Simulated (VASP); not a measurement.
A run of VASP 6.6.1 is set up as follows.

INCAR

```
SYSTEM = Be
ALGO = Normal
EDIFF = 1E-6
EDIFFG = -0.005
ENCUT = 600
GGA = PE
IBRION = 2
ISIF = 3
ISMEAR = -1
LASPH = .True.
LCHARG = .False.
LREAL = .False.
LWAVE = .False.
NELM = 80
NSW = 60
PREC = Accurate
PSTRESS = 110.0
SIGMA = 0.08
```

File KPOINTS:

```
k-points
0
Gamma
  22 22 22
  0 0 0
```

Contents of POSCAR:

```
Be
1.0
   -1.2202275515      1.2202275515      1.2202275515
    1.2202275515     -1.2202275515      1.2202275515
    1.2202275515      1.2202275515     -1.2202275515
Be
1
Direct
    0.0000000000      0.0000000000      0.0000000000
```

Potentials or basis: VASP PAW PBE potentials, release 64 (Be).

The run is started by

```console
$ cat potpaw_PBE.64/Be/POTCAR > POTCAR
$ mpirun -np 1 vasp_std > vasp.out
```

Q: Estimate the band gap on the k mesh.

A: Zero (bands 1 and 2 overlap by 5.63 eV).

Q: Estimate the space group after relaxing (to 0.1 Å).

A: Im-3m (No. 229).

Q: What does it give for the relaxed cell?

A: a = 2.111 Å, b = 2.111 Å, c = 2.111 Å, α = 109.47°, β = 109.47°, γ = 109.47°.

Q: Predict the relaxed volume.

A: 7.24 Å³/atom.

Final structure:
```xyz
1
Lattice="-1.2188 1.2188 1.2188 1.2188 -1.2188 1.2188 1.2188 1.2188 -1.2188" Properties=species:S:1:pos:R:3 pbc="T T T"
Be    0.0000    0.0000    0.0000
```

Caveat: the cell is relaxed towards a set pressure, so the run minimises the enthalpy, not the energy.

The PBE cell relaxation behind this took 17 s of wall time on one MPI rank of virtual AMD Turin. The host was shared, so the time is rough.
